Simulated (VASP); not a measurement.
Crystal: HfC5.

```
CELL_PARAMETERS angstrom
0.00000 3.29917 3.29917
3.29917 0.00000 3.29917
3.29917 3.29917 0.00000
ATOMIC_POSITIONS crystal
Hf 0.00000 0.00000 0.00000
C 0.62500 0.62500 0.12500
C 0.62500 0.62500 0.62500
C 0.12500 0.62500 0.62500
C 0.62500 0.12500 0.62500
C 0.25000 0.25000 0.25000
```

- Program: VASP 6.6.1
- Task: relaxation of cell and atoms
- Functional: PBE
- Potentials or basis: VASP PAW PBE potentials, release 64 (Hf_pv, C)
- Cutoff: 600 eV
- k mesh: 4 × 4 × 4
- Occupations: gaussian, width 0.2 eV
- Spin: no spin polarisation

At the start: pressure -33.2 GPa; volume 11.97 Å³/atom.

How do energy, volume and symmetry change on relaxing?

Over 14 steps the energy falls by 1200.1 meV/atom and the volume is 8.86 Å³/atom (-26.0 %); space group F-43m (No. 216, to 0.1 Å) before and after.

Step by step:
| step | energy change (eV) | largest force (eV/Å) | pressure (GPa) | volume (Å³) |
| --- | --- | --- | --- | --- |
| 1 | 0.0000 | 0.5369 | -33.25 | 71.82 |
| 2 | -3.1795 | 2.6297 | 6.09 | 48.97 |
| 3 | -3.1902 | 2.5609 | 2.46 | 49.80 |
| 4 | -4.9211 | 4.2816 | 18.46 | 46.55 |
| 5 | -5.6713 | 0.8590 | 60.35 | 43.08 |
| 6 | -5.7752 | 2.9202 | 35.63 | 44.63 |
| 7 | -5.8694 | 1.9752 | 42.91 | 44.07 |
| 8 | -6.2213 | 0.9770 | 45.77 | 44.86 |
| 9 | -6.2216 | 1.0816 | 45.93 | 44.88 |
| 10 | -6.7027 | 0.7128 | 30.24 | 47.01 |
| 11 | -7.1861 | 0.0287 | 4.02 | 51.99 |
| 12 | -7.1995 | 0.1551 | 0.31 | 52.93 |
| 13 | -7.1998 | 0.1774 | -0.32 | 53.10 |
| 14 | -7.2007 | 0.0752 | -0.15 | 53.14 |

Final structure:
```
CELL_PARAMETERS angstrom
0.00000 2.98408 2.98408
2.98408 0.00000 2.98408
2.98408 2.98408 0.00000
ATOMIC_POSITIONS crystal
Hf 0.00000 0.00000 0.00000
C 0.59206 0.59206 0.22383
C 0.59206 0.59206 0.59206
C 0.22383 0.59206 0.59206
C 0.59206 0.22383 0.59206
C 0.25000 0.25000 0.25000
```

Caveat: the k points lie up to 0.46 Å⁻¹ apart in the final cell, too coarse for converged energies and pressures of a metal; the volume moved by over 15 % at a fixed basis, so the end points are rough.

Timing: the PBE cell relaxation behind this (6 atoms in its input) needed 4.9 min of wall time on one MPI rank of Intel Xeon (Emerald Rapids). The command was `mpirun -np 1 vasp_std > vasp.out`. The host was shared with other jobs.
